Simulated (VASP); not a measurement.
# TiS2 (v_r1.a) in VASP: single point with PBE+D3(BJ)

Aim: the single point of TiS2 (v_r1.a) with PBE+D3(BJ).

Program: VASP 6.6.1. These are calculated values, not measurements. Logs are shortened: lines on timing, memory, paths and dates and some standing lists are left out, and cuts for length are marked.

**1. The cell of the first run**

The cell holds a slab with vacuum, 3 atoms: a = 3.330 Å, b = 3.330 Å, c = 25.660 Å, α = 90.00°, β = 90.00°, γ = 120.00°.

**2. Single point, PBE+D3(BJ)**

File INCAR:

```
SYSTEM = TiS2
PREC     = Accurate       ! precision mode
ENCUT    = 400            ! plane-wave cutoff, eV
EDIFF    = 1E-6           ! SCF threshold, eV
ISMEAR   = 0              ! smearing method
SIGMA    = 0.04           ! smearing width, eV
LREAL    = .False.        ! projectors in reciprocal space
LASPH    = .True.         ! aspherical terms in the spheres
NELM     = 120            ! most SCF steps
ALGO     = Normal         ! electronic algorithm
ISIF     = 2              ! what is computed and relaxed
LWAVE    = .False.        ! write WAVECAR
LCHARG   = .False.        ! write CHGCAR
LDIPOL   = .True.       
IDIPOL   = 3            
DIPOL    = 0.5 0.5 0.358
GGA      = PE             ! functional
IVDW     = 12             ! dispersion correction
NBANDS   = 19             ! bands
GGA_COMPAT= .False.      
NELMDL   = -8
```

File KPOINTS:

```
Automatic mesh
0
Gamma
  12 12 1
  0 0 0
```

File POSCAR:

```
TiS2
1.0
    3.3300417331      0.0000000000      0.0000000000
   -1.6650208666      2.8839007365      0.0000000000
    0.0000000000      0.0000000000     25.6600000000
S Ti
2 1
Direct
    0.3333333333      0.6666666667      0.3017041806
    0.6666666667      0.3333333333      0.4143952909
    0.0000000000      0.0000000000      0.3580944137
```

Potentials or basis: VASP PAW PBE potentials, release 64 (S, Ti_sv).

Run with:

```console
$ cat potpaw_PBE.64/S/POTCAR potpaw_PBE.64/Ti_sv/POTCAR > POTCAR
$ mpirun -np 1 vasp_std > vasp.out
```

OUTCAR:

```text
SYSTEM = TiS2
   PREC = Accurate
   ENCUT = 400
   EDIFF = 1E-6
   ISMEAR = 0
   LREAL = .False.
   LASPH = .True.
   NELM = 120
   ISIF = 2
   GGA = PE
   IVDW = 12
   NELMDL = -8
 IVDW          = 12

 ion  position               nearest neighbor table
   1  0.333  0.667  0.302-   3 2.41   3 2.41   3 2.41
   2  0.667  0.333  0.414-   3 2.40   3 2.40   3 2.40
   3  0.000  0.000  0.358-   2 2.40   2 2.40   2 2.40   1 2.41   1 2.41   1 2.41

  LATTYP: Found a hexagonal cell.
 ALAT       =     3.3300417331
 C/A-ratio  =     7.7056091354

  Lattice vectors:

 A1 = (   3.3300417331,   0.0000000000,   0.0000000000)
 A2 = (  -1.6650208666,   2.8839007365,   0.0000000000)
 A3 = (   0.0000000000,   0.0000000000,  25.6600000000)

Analysis of symmetry for initial positions (statically):
=====================================================================
 Subroutine PRICEL returns:
 Original cell was already a primitive cell.

 Routine SETGRP: Setting up the symmetry group for a
 hexagonal supercell.

 Subroutine GETGRP returns: Found  6 space group operations
 (whereof  6 operations were pure point group operations)
 out of a pool of 24 trial point group operations.

The static configuration has the point symmetry C_3v.

Analysis of symmetry for dynamics (positions and initial velocities):
=====================================================================
 Subroutine PRICEL returns:
 Original cell was already a primitive cell.

 Routine SETGRP: Setting up the symmetry group for a
 hexagonal supercell.

 Subroutine GETGRP returns: Found  6 space group operations
 (whereof  6 operations were pure point group operations)
 out of a pool of 24 trial point group operations.

The dynamic configuration has the point symmetry C_3v.

 Subroutine INISYM returns: Found  6 space group operations
 (whereof  6 operations are pure point group operations),
 and found     1 'primitive' translations

----------------------------------------------------------------------------------------

                                     Primitive cell

  volume of cell :     246.4261

  direct lattice vectors                    reciprocal lattice vectors
     3.330041733  0.000000000  0.000000000     0.300296537  0.173376286  0.000000000
    -1.665020867  2.883900736  0.000000000     0.000000000  0.346752573  0.000000000
     0.000000000  0.000000000 25.660000000     0.000000000  0.000000000  0.038971161

  length of vectors
     3.330041733  3.330041733 25.660000000     0.346752573  0.346752573  0.038971161

  position of ions in fractional coordinates (direct lattice)
     0.333333333  0.666666667  0.301704181
     0.666666667  0.333333333  0.414395291
     0.000000000  0.000000000  0.358094414

  ion indices of the primitive-cell ions
   primitive index   ion index
                 1           1
                 2           2
                 3           3

----------------------------------------------------------------------------------------

 KPOINTS: Automatic mesh

Automatic generation of k-mesh.
 Grid dimensions read from file:
 generate k-points for:   12   12    1

 Generating k-lattice:

  Cartesian coordinates                     Fractional coordinates (reciprocal lattice)
     0.025024711  0.014448024  0.000000000     0.083333333  0.000000000  0.000000000
     0.000000000  0.028896048  0.000000000     0.000000000  0.083333333  0.000000000
     0.000000000  0.000000000  0.038971161     0.000000000  0.000000000  1.000000000

  Length of vectors
     0.028896048  0.028896048  0.038971161

  Shift w.r.t. Gamma in fractional coordinates (k-lattice)
     0.000000000  0.000000000  0.000000000

 Subroutine IBZKPT returns following result:
 ===========================================

 Found     19 irreducible k-points:

 Following reciprocal coordinates:
            Coordinates               Weight
  0.000000  0.000000  0.000000      1.000000
  0.083333 -0.000000  0.000000      6.000000
  0.166667  0.000000  0.000000      6.000000
  0.250000  0.000000  0.000000      6.000000
  0.333333  0.000000  0.000000      6.000000
  0.416667  0.000000  0.000000      6.000000
[... 11 lines left out ...]
  0.333333  0.250000  0.000000     12.000000
  0.333333  0.333333  0.000000      2.000000
   k-points           NKPTS =     19   k-points in BZ     NKDIM =     19   number of bands    NBANDS=     19
   number of dos      NEDOS =    301   number of ions     NIONS =      3
   total plane-waves  NPLWV =  96768
   dimension x,y,z NGX =    24 NGY =   24 NGZ =  168
   dimension x,y,z NGXF=    48 NGYF=   48 NGZF=  336
   ions per type =               2   1
   NGX,Y,Z   is equivalent  to a cutoff of  11.98, 11.98, 10.88 a.u.
   NGXF,Y,Z  is equivalent  to a cutoff of  23.96, 23.96, 21.77 a.u.
 SYSTEM =  TiS2
   PREC   = accura    normal or accurate (medium, high low for compatibility)
   ISTART =      0    job   : 0-new  1-cont  2-samecut
   ICHARG =      2    charge: 1-file 2-atom 10-const
   ISPIN  =      1    spin polarized calculation?
   LNONCOLLINEAR =      F non collinear calculations
   LSORBIT =      F    spin-orbit coupling
   LASPH  =      T    aspherical Exc in radial PAW
   ENCUT  =  400.0 eV  29.40 Ry    5.42 a.u.   5.43  5.43 41.84*2*pi/ulx,y,z
   NELM   =    120;   NELMIN=  2; NELMDL= -8     # of ELM steps
   EDIFF  = 0.1E-05   stopping-criterion for ELM
   LREAL  =      F    real-space projection
   EDIFFG = 0.1E-04   stopping-criterion for IOM
   NSW    =      0    number of steps for IOM
   IBRION =     -1    ionic relax: 0-MD 1-quasi-New 2-CG
   NFREE  =      0    steps in history (QN), initial steepest desc. (CG)
   ISIF   =      2    stress and relaxation
   ISYM   =      2    0-nonsym 1-usesym 2-fastsym
   POTIM  = 0.5000    time-step for ionic-motion
   TEBEG  =    0.0;   TEEND  =   0.0 temperature during run
   PSTRESS=    0.0 pullay stress
   NELECT =      24.0000    total number of electrons
   NUPDOWN=      -1.0000    fix difference up-down
   EMIN   =  10.00;   EMAX   =-10.00  energy-range for DOS
   EFERMI =   0.00;   METHOD = LEGACY
   ISMEAR =     0;   SIGMA  =   0.04  broadening in eV -4-tet -1-fermi 0-gaus
   EFERMI_NEDOS =   21; number of points for ismear=-14 and -15
   IALGO  =     38    algorithm
   IMIX   =      4    mixing-type and parameters
     AMIX     =   0.40;   BMIX     =  1.00
     AMIX_MAG =   1.60;   BMIX_MAG =  1.00
  volume/ion in A,a.u.               =      82.14       554.32
  Fermi-wavevector in a.u.,A,eV,Ry     =   0.753211  1.423361  7.718940  0.567326
  Thomas-Fermi vector in A             =   1.850598
   LORBIT       =      0    0 simple, 1 ext, 2 COOP (PROOUT), +10 PAW based schemes
   GGA     = PE    functional components
   LHFCALC =     F    Hartree Fock is set to
   AEXX    =    0.0000 exact exchange contribution
   IVDW    =    12    specifies the selected vdW correction
   LEPSILON=     F    determine dielectric tensor
   LRPA    =     F    only Hartree local field effects (RPA)
 non-spin polarized calculation
 Gauss-broadening in eV      SIGMA  =   0.04
  energy-cutoff  :      400.00
  volume of cell :      246.43
 maximum number of plane-waves:      4551
 NGX is ok and might be reduce to    24
   NGX = 11   NGY = 11   NGZ = 83

 dipolmoment           0.000000      0.000000      0.000191 electrons x Angstroem

 number of electron      24.0000001 magnetization

 dipolmoment           0.000000      0.000000     -0.000321 electrons x Angstroem

 Free energy of the ion-electron system (eV)
  ---------------------------------------------------
  ext. energy  EPLUGINS =         0.00000000
  ---------------------------------------------------
  free energy    TOTEN  =       -19.91369159 eV

  energy without entropy =      -19.91299127  energy(sigma->0) =      -19.91334143

 E-fermi :  -3.1273     XC(G=0):  -2.7200

 val. band max:       -3.1322224187   @ k =   0.5000   0.0000   0.0000
 cond. band min:      -3.0803275788   @ k =   0.4167   0.0000   0.0000
 fundamental gap:      0.0518948399
 Fermi energy:        -3.1272610720

 k-point     1 :       0.0000    0.0000    0.0000
  band No.  band energies     occupation
      1     -60.6566      2.00000
      2     -36.9031      2.00000
      3     -36.8393      2.00000
      4     -36.8393      2.00000
      5     -16.8197      2.00000
      6     -15.6294      2.00000
[... 11 lines left out ...]
     18       2.0802      0.00000
     19       2.2590      0.00000

 k-point     2 :       0.0833   -0.0000    0.0000
  band No.  band energies     occupation
      1     -60.6555      2.00000
      2     -36.9008      2.00000
      3     -36.8505      2.00000
      4     -36.8418      2.00000
      5     -16.7321      2.00000
      6     -15.5962      2.00000
[... 11 lines left out ...]
     18       2.2289      0.00000
     19       2.3889      0.00000

 k-point     3 :       0.1667    0.0000    0.0000
  band No.  band energies     occupation
      1     -60.6524      2.00000
      2     -36.8948      2.00000
      3     -36.8807      2.00000
      4     -36.8487      2.00000
      5     -16.4814      2.00000
      6     -15.5032      2.00000
[... 11 lines left out ...]
     18       2.6181      0.00000
     19       2.7629      0.00000

 k-point     4 :       0.2500    0.0000    0.0000
  band No.  band energies     occupation
      1     -60.6482      2.00000
      2     -36.9221      2.00000
      3     -36.8861      2.00000
      4     -36.8581      2.00000
      5     -16.1068      2.00000
      6     -15.3688      2.00000
[... 297 lines left out ...]
     18       4.3747      0.00000
     19       4.6010      0.00000

 k-point    18 :       0.3333    0.2500    0.0000
  band No.  band energies     occupation
      1     -60.6383      2.00000
      2     -36.9731      2.00000
      3     -36.9256      2.00000
      4     -36.8664      2.00000
      5     -15.0389      2.00000
      6     -14.9789      2.00000
[... 11 lines left out ...]
     18       4.4907      0.00000
     19       4.7330      0.00000

 k-point    19 :       0.3333    0.3333    0.0000
  band No.  band energies     occupation
      1     -60.6377      2.00000
      2     -36.9527      2.00000
      3     -36.9526      2.00000
      4     -36.8653      2.00000
      5     -14.9658      2.00000
      6     -14.9587      2.00000
[... 11 lines left out ...]
     18       4.5428      0.00000
     19       5.2191      0.00000

------------------------ aborting loop because EDIFF is reached ----------------------------------------

 vacuum level on the upper side and lower side of the slab       (xc-potential included)        -0.012        -0.006

 Edisp (eV)   -0.85095

 E8    (eV) :    -0.3700

  FORCE on cell =-STRESS in cart. coord.  units (eV):
  Direction    XX          YY          ZZ          XY          YZ          ZX
  --------------------------------------------------------------------------------------
  -------------------------------------------------------------------------------------
  Total       0.67467     0.67467     0.00875    -0.00000    -0.00000     0.00000
  in kB       4.38646     4.38646     0.05692    -0.00000    -0.00000     0.00000
  external pressure =        2.94 kB  Pullay stress =        0.00 kB

 VOLUME and BASIS-vectors are now :
 -----------------------------------------------------------------------------
  energy-cutoff  :      400.00
  volume of cell :      246.43
      direct lattice vectors                 reciprocal lattice vectors
     3.330041733  0.000000000  0.000000000     0.300296537  0.173376286  0.000000000
    -1.665020867  2.883900736  0.000000000     0.000000000  0.346752573  0.000000000
     0.000000000  0.000000000 25.660000000     0.000000000  0.000000000  0.038971161

 POSITION                                       TOTAL-FORCE (eV/Angst)
 -----------------------------------------------------------------------------------
     -0.00000      1.92260      7.74173         0.000000      0.000000     -0.030077
      1.66502      0.96130     10.63338        -0.000000      0.000000      0.047665
      0.00000      0.00000      9.18870         0.000000      0.000000     -0.017588
 -----------------------------------------------------------------------------------
    total drift:                               -0.000000     -0.000000     -0.000170

  FREE ENERGIE OF THE ION-ELECTRON SYSTEM (eV)
  ---------------------------------------------------
  free  energy   TOTEN  =       -20.7646411793 eV

  energy  without entropy=      -20.7639408586  energy(sigma->0) =      -20.76429102

 vacuum level on the upper side and lower side of the slab         2.572         2.579
```

It took 1.7 min on 1 thread of Intel Xeon Platinum 8375C at 2.90GHz (Ice Lake), shared host; peak memory 0.32 GiB.

What came out:

* Free energy: -20.7646 eV
* Largest force: 0.048 eV/Å
* Band gap on the k mesh: zero (band 12 reaches -2.91 eV, above the bottom of band 13 at -3.13 eV)
* Dispersion energy per atom: -0.284 eV

Forces on the atoms (eV/Å):
```
S    0.000  0.000 -0.030
S    0.000  0.000  0.048
Ti   0.000  0.000 -0.018
```
